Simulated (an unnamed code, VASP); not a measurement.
## Two plane-wave programs on AlCoC6N6

```
Al Co C N
1.0
     0.00000    5.12066    5.12066
     5.12066    0.00000    5.12066
     5.12066    5.12066    0.00000
Al Co C N
1 1 6 6
Cartesian
  0.0000 0.0000 0.0000
  5.1207 5.1207 5.1207
  2.0866 5.1207 5.1207
  5.1207 2.0866 5.1207
  5.1207 5.1207 2.0866
  8.1547 5.1207 5.1207
  5.1207 8.1547 5.1207
  5.1207 5.1207 8.1547
  3.2484 5.1207 5.1207
  5.1207 3.2484 5.1207
  5.1207 5.1207 3.2484
  6.9929 5.1207 5.1207
  5.1207 6.9929 5.1207
  5.1207 5.1207 6.9929
```

Alike in both runs: task relaxation of cell and atoms; functional PBE; k mesh 4 × 4 × 4; occupations gaussian, width 0.02 eV; no spin polarisation.

|  | VASP | unnamed code |
| --- | --- | --- |
| version | VASP 6.6.1 | unnamed code |
| potentials or method | VASP PAW PBE potentials, release 64 (Al, Co, C, N) | scalar-relativistic, plane waves, PAW |
| plane-wave cutoff (eV) | 600 | 420 |
| valence electrons in the cell | 66 | 74 |

```tsv
	VASP	unnamed code	unnamed code less VASP
gap on the k mesh at the Fermi level, each at its own relaxed structure (eV)	2.69	2.71	+0.016
relaxed volume (Å³/atom)	19.19	19.23	+0.041
relaxed length of the cell vector where the two differ most in proportion (Å)	7.243	7.248	+0.0051
```

VASP's potentials hold 66 valence electrons a cell and the unnamed code's 74, so a difference there can come from the potentials and not from the codes.

Noted on VASP's run: the standard files for N, O and F lose accuracy on very short bonds.

Time and hardware:

- unnamed code: 15 s of wall time on 1 thread of an Intel Xeon 6975P-C (Granite Rapids), started by `dft run input.yaml --threads 1 --pin off --max-ram 2560MiB --backend cpu --events-out ev --progress --plain --runs-dir out`.

Each run was timed once on a shared host, so it is rough. The unnamed code's time covers its whole relaxation, of 4 steps. The unnamed code was a development build. These times show the scale of the cost.
